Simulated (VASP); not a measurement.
# WSe2 in VASP: single point with PBEsol+D3(BJ)

Aim: the single point of WSe2 with PBEsol+D3(BJ).

Program: VASP 6.6.1. These are calculated values, not measurements. Logs are shortened: lines on timing, memory, paths and dates and some standing lists are left out, and cuts for length are marked.

## (1) The cell of the first run

The cell holds a slab with vacuum, 3 atoms: a = 3.240 Å, b = 3.240 Å, c = 32.586 Å, α = 90.00°, β = 90.00°, γ = 120.00°.

## (2) Single point, PBEsol+D3(BJ)

INCAR reads:

```
ALGO = Normal ; DIPOL = 0.5 0.5 0.718
EDIFF = 1E-6 ; ENCUT = 400
GGA = PS ; GGA_COMPAT = False
IDIPOL = 3 ; ISIF = 2
ISMEAR = 0 ; IVDW = 12
LASPH = True ; LCHARG = False
LDIPOL = True ; LREAL = False
LWAVE = False ; NBANDS = 20
NELM = 120 ; NELMDL = -8
PREC = Accurate ; SIGMA = 0.04
```

KPOINTS reads:

```
k-points
0
Gamma
  12 12 1
```

POSCAR reads:

```
WSe2
1.0
    3.2404358122      0.0000000000      0.0000000000
   -1.6202179061      2.8062997327      0.0000000000
    0.0000000000      0.0000000000     32.5856411886
Se W
2 1
Direct
    0.6666666667      0.3333333333      0.6659440371
    0.6666666667      0.3333333333      0.7698813060
    0.0000000000      1.0000000000      0.7184294271
```

Potentials or basis: VASP PAW PBE potentials, release 64 (Se, W_sv).

The run is started by

```
$ cat potpaw_PBE.64/Se/POTCAR potpaw_PBE.64/W_sv/POTCAR > POTCAR
$ mpirun -np 1 vasp_std > vasp.out
```

OUTCAR:

```text
EDIFF = 1E-6
   ENCUT = 400
   GGA = PS
   ISIF = 2
   ISMEAR = 0
   IVDW = 12
   LASPH = True
   LREAL = False
   NELM = 120
   NELMDL = -8
   PREC = Accurate
 IVDW          = 12

 ion  position               nearest neighbor table
   1  0.667  0.333  0.666-   3 2.53   3 2.53   3 2.53
   2  0.667  0.333  0.770-   3 2.51   3 2.51   3 2.51
   3  0.000  0.000  0.718-   2 2.51   2 2.51   2 2.51   1 2.53   1 2.53   1 2.53

  LATTYP: Found a hexagonal cell.
 ALAT       =     3.2404358122
 C/A-ratio  =    10.0559440387

  Lattice vectors:

 A1 = (   3.2404358122,   0.0000000000,   0.0000000000)
 A2 = (  -1.6202179061,   2.8062997327,   0.0000000000)
 A3 = (   0.0000000000,   0.0000000000,  32.5856411886)

Analysis of symmetry for initial positions (statically):
=====================================================================
 Subroutine PRICEL returns:
 Original cell was already a primitive cell.

 Routine SETGRP: Setting up the symmetry group for a
 hexagonal supercell.

 Subroutine GETGRP returns: Found  6 space group operations
 (whereof  6 operations were pure point group operations)
 out of a pool of 24 trial point group operations.

The static configuration has the point symmetry C_3v.

Analysis of symmetry for dynamics (positions and initial velocities):
=====================================================================
 Subroutine PRICEL returns:
 Original cell was already a primitive cell.

 Routine SETGRP: Setting up the symmetry group for a
 hexagonal supercell.

 Subroutine GETGRP returns: Found  6 space group operations
 (whereof  6 operations were pure point group operations)
 out of a pool of 24 trial point group operations.

The dynamic configuration has the point symmetry C_3v.

 Subroutine INISYM returns: Found  6 space group operations
 (whereof  6 operations are pure point group operations),
 and found     1 'primitive' translations

----------------------------------------------------------------------------------------

                                     Primitive cell

  volume of cell :     296.3219

  direct lattice vectors                    reciprocal lattice vectors
     3.240435812  0.000000000  0.000000000     0.308600465  0.178170562  0.000000000
    -1.620217906  2.806299733  0.000000000     0.000000000  0.356341124  0.000000000
     0.000000000  0.000000000 32.585641189     0.000000000  0.000000000  0.030688363

  length of vectors
     3.240435812  3.240435812 32.585641189     0.356341124  0.356341124  0.030688363

  position of ions in fractional coordinates (direct lattice)
     0.666666667  0.333333333  0.665944037
     0.666666667  0.333333333  0.769881306
     0.000000000  0.000000000  0.718429427

  ion indices of the primitive-cell ions
   primitive index   ion index
                 1           1
                 2           2
                 3           3

----------------------------------------------------------------------------------------

 KPOINTS: k-points

Automatic generation of k-mesh.
 Grid dimensions read from file:
 generate k-points for:   12   12    1

 Generating k-lattice:

  Cartesian coordinates                     Fractional coordinates (reciprocal lattice)
     0.025716705  0.014847547  0.000000000     0.083333333  0.000000000  0.000000000
     0.000000000  0.029695094  0.000000000     0.000000000  0.083333333  0.000000000
     0.000000000  0.000000000  0.030688363     0.000000000  0.000000000  1.000000000

  Length of vectors
     0.029695094  0.029695094  0.030688363

  Shift w.r.t. Gamma in fractional coordinates (k-lattice)
     0.000000000  0.000000000  0.000000000

 Subroutine IBZKPT returns following result:
 ===========================================

 Found     19 irreducible k-points:

 Following reciprocal coordinates:
            Coordinates               Weight
  0.000000  0.000000  0.000000      1.000000
  0.083333 -0.000000  0.000000      6.000000
  0.166667  0.000000  0.000000      6.000000
  0.250000  0.000000  0.000000      6.000000
  0.333333  0.000000  0.000000      6.000000
  0.416667  0.000000  0.000000      6.000000
[... 11 lines left out ...]
  0.333333  0.250000  0.000000     12.000000
  0.333333  0.333333  0.000000      2.000000
   k-points           NKPTS =     19   k-points in BZ     NKDIM =     19   number of bands    NBANDS=     20
   number of dos      NEDOS =    301   number of ions     NIONS =      3
   total plane-waves  NPLWV = 124416
   dimension x,y,z NGX =    24 NGY =   24 NGZ =  216
   dimension x,y,z NGXF=    48 NGYF=   48 NGZF=  432
   ions per type =               2   1
   NGX,Y,Z   is equivalent  to a cutoff of  12.31, 12.31, 11.02 a.u.
   NGXF,Y,Z  is equivalent  to a cutoff of  24.63, 24.63, 22.04 a.u.
 SYSTEM =  unknown system
   PREC   = accura    normal or accurate (medium, high low for compatibility)
   ISTART =      0    job   : 0-new  1-cont  2-samecut
   ICHARG =      2    charge: 1-file 2-atom 10-const
   ISPIN  =      1    spin polarized calculation?
   LNONCOLLINEAR =      F non collinear calculations
   LSORBIT =      F    spin-orbit coupling
   LASPH  =      T    aspherical Exc in radial PAW
   ENCUT  =  400.0 eV  29.40 Ry    5.42 a.u.   5.28  5.28 53.14*2*pi/ulx,y,z
   NELM   =    120;   NELMIN=  2; NELMDL= -8     # of ELM steps
   EDIFF  = 0.1E-05   stopping-criterion for ELM
   LREAL  =      F    real-space projection
   EDIFFG = 0.1E-04   stopping-criterion for IOM
   NSW    =      0    number of steps for IOM
   IBRION =     -1    ionic relax: 0-MD 1-quasi-New 2-CG
   NFREE  =      0    steps in history (QN), initial steepest desc. (CG)
   ISIF   =      2    stress and relaxation
   ISYM   =      2    0-nonsym 1-usesym 2-fastsym
   POTIM  = 0.5000    time-step for ionic-motion
   TEBEG  =    0.0;   TEEND  =   0.0 temperature during run
   PSTRESS=    0.0 pullay stress
   NELECT =      26.0000    total number of electrons
   NUPDOWN=      -1.0000    fix difference up-down
   EMIN   =  10.00;   EMAX   =-10.00  energy-range for DOS
   EFERMI =   0.00;   METHOD = LEGACY
   ISMEAR =     0;   SIGMA  =   0.04  broadening in eV -4-tet -1-fermi 0-gaus
   EFERMI_NEDOS =   21; number of points for ismear=-14 and -15
   IALGO  =     38    algorithm
   IMIX   =      4    mixing-type and parameters
     AMIX     =   0.40;   BMIX     =  1.00
     AMIX_MAG =   1.60;   BMIX_MAG =  1.00
  volume/ion in A,a.u.               =      98.77       666.56
  Fermi-wavevector in a.u.,A,eV,Ry     =   0.727464  1.374707  7.200251  0.529204
  Thomas-Fermi vector in A             =   1.818694
   LORBIT       =      0    0 simple, 1 ext, 2 COOP (PROOUT), +10 PAW based schemes
   GGA     = PS    functional components
   LHFCALC =     F    Hartree Fock is set to
   AEXX    =    0.0000 exact exchange contribution
   IVDW    =    12    specifies the selected vdW correction
   LEPSILON=     F    determine dielectric tensor
   LRPA    =     F    only Hartree local field effects (RPA)
 non-spin polarized calculation
 Gauss-broadening in eV      SIGMA  =   0.04
  energy-cutoff  :      400.00
  volume of cell :      296.32
 maximum number of plane-waves:      5413
 NGX is ok and might be reduce to    24
   NGX = 11   NGY = 11   NGZ =107

 dipolmoment           0.000000      0.000000     -0.000001 electrons x Angstroem

 number of electron      26.0000008 magnetization

 dipolmoment           0.000000      0.000000      0.001473 electrons x Angstroem

 Free energy of the ion-electron system (eV)
  ---------------------------------------------------
  ext. energy  EPLUGINS =         0.00000000
  ---------------------------------------------------
  free energy    TOTEN  =       -23.22078000 eV

  energy without entropy =      -23.22078000  energy(sigma->0) =      -23.22078000

 E-fermi :  -2.6762     XC(G=0):  -2.5333

 val. band max:       -2.8506078366   @ k =   0.3333   0.3333   0.0000
 cond. band min:      -1.2493195388   @ k =   0.1667   0.1667   0.0000
 fundamental gap:      1.6012882979
 Fermi energy:        -2.6762363337

 k-point     1 :       0.0000    0.0000    0.0000
  band No.  band energies     occupation
      1     -76.7766      2.00000
      2     -41.0601      2.00000
      3     -40.8747      2.00000
      4     -40.8747      2.00000
      5     -17.8154      2.00000
      6     -16.5564      2.00000
[... 12 lines left out ...]
     19       1.9227      0.00000
     20       2.2553      0.00000

 k-point     2 :       0.0833   -0.0000    0.0000
  band No.  band energies     occupation
      1     -76.7758      2.00000
      2     -41.0565      2.00000
      3     -40.8935      2.00000
      4     -40.8791      2.00000
      5     -17.7036      2.00000
      6     -16.4980      2.00000
[... 12 lines left out ...]
     19       2.0668      0.00000
     20       2.4094      0.00000

 k-point     3 :       0.1667    0.0000    0.0000
  band No.  band energies     occupation
      1     -76.7734      2.00000
      2     -41.0468      2.00000
      3     -40.9442      2.00000
      4     -40.8910      2.00000
      5     -17.3822      2.00000
      6     -16.3305      2.00000
[... 12 lines left out ...]
     19       2.4729      0.00000
     20       2.8157      0.00000

 k-point     4 :       0.2500    0.0000    0.0000
  band No.  band energies     occupation
      1     -76.7701      2.00000
      2     -41.0335      2.00000
      3     -41.0128      2.00000
      4     -40.9072      2.00000
      5     -16.8959      2.00000
      6     -16.0793      2.00000
[... 314 lines left out ...]
 k-point    18 :       0.3333    0.2500    0.0000
  band No.  band energies     occupation
      1     -76.7625      2.00000
      2     -41.1005      2.00000
      3     -41.0187      2.00000
      4     -41.0019      2.00000
      5     -15.4131      2.00000
      6     -15.3061      2.00000
[... 12 lines left out ...]
     19       4.3492      0.00000
     20       5.6087      0.00000

 k-point    19 :       0.3333    0.3333    0.0000
  band No.  band energies     occupation
      1     -76.7620      2.00000
      2     -41.0786      2.00000
      3     -41.0520      2.00000
      4     -41.0001      2.00000
      5     -15.3220      2.00000
      6     -15.2418      2.00000
[... 12 lines left out ...]
     19       3.7681      0.00000
     20       5.8402      0.00000

------------------------ aborting loop because EDIFF is reached ----------------------------------------

 vacuum level on the upper side and lower side of the slab       (xc-potential included)        -0.076        -0.103

 Edisp (eV)   -0.87403

 E8    (eV) :    -0.6098

  FORCE on cell =-STRESS in cart. coord.  units (eV):
  Direction    XX          YY          ZZ          XY          YZ          ZX
  --------------------------------------------------------------------------------------
  -------------------------------------------------------------------------------------
  Total      -0.15184    -0.15184    -0.57951     0.00000     0.00000     0.00000
  in kB      -0.82100    -0.82100    -3.13336     0.00000     0.00000     0.00000
  external pressure =       -1.59 kB  Pullay stress =        0.00 kB

 VOLUME and BASIS-vectors are now :
 -----------------------------------------------------------------------------
  energy-cutoff  :      400.00
  volume of cell :      296.32
      direct lattice vectors                 reciprocal lattice vectors
     3.240435812  0.000000000  0.000000000     0.308600465  0.178170562  0.000000000
    -1.620217906  2.806299733  0.000000000     0.000000000  0.356341124  0.000000000
     0.000000000  0.000000000 32.585641189     0.000000000  0.000000000  0.030688363

 POSITION                                       TOTAL-FORCE (eV/Angst)
 -----------------------------------------------------------------------------------
      1.62022      0.93543     21.70021        -0.000000     -0.000000      0.410500
      1.62022      0.93543     25.08708         0.000000     -0.000000      0.090282
      0.00000      0.00000     23.41048         0.000000      0.000000     -0.500781
 -----------------------------------------------------------------------------------
    total drift:                               -0.000000      0.000000      0.000088

  FREE ENERGIE OF THE ION-ELECTRON SYSTEM (eV)
  ---------------------------------------------------
  free  energy   TOTEN  =       -24.0948091146 eV

  energy  without entropy=      -24.0948091146  energy(sigma->0) =      -24.09480911

 vacuum level on the upper side and lower side of the slab         2.244         2.216
```

It took 87 s on 1 thread of Intel Xeon Platinum 8375C at 2.90GHz (Ice Lake), shared host; peak memory 0.37 GiB.

What came out:

- Free energy: -24.0948 eV
- Largest force: 0.501 eV/Å
- Band gap on the k mesh: 1.60 eV (least direct gap 1.84 eV)
- Dispersion energy per atom: -0.291 eV

Forces on the atoms (eV/Å):
```
Se   0.000  0.000  0.410
Se   0.000  0.000  0.090
W    0.000  0.000 -0.501
```

Caveat: the PAW data sets were made with another functional, which shifts forces and pressure a little; spin-orbit coupling is left out, which moves the levels of the heavy elements.
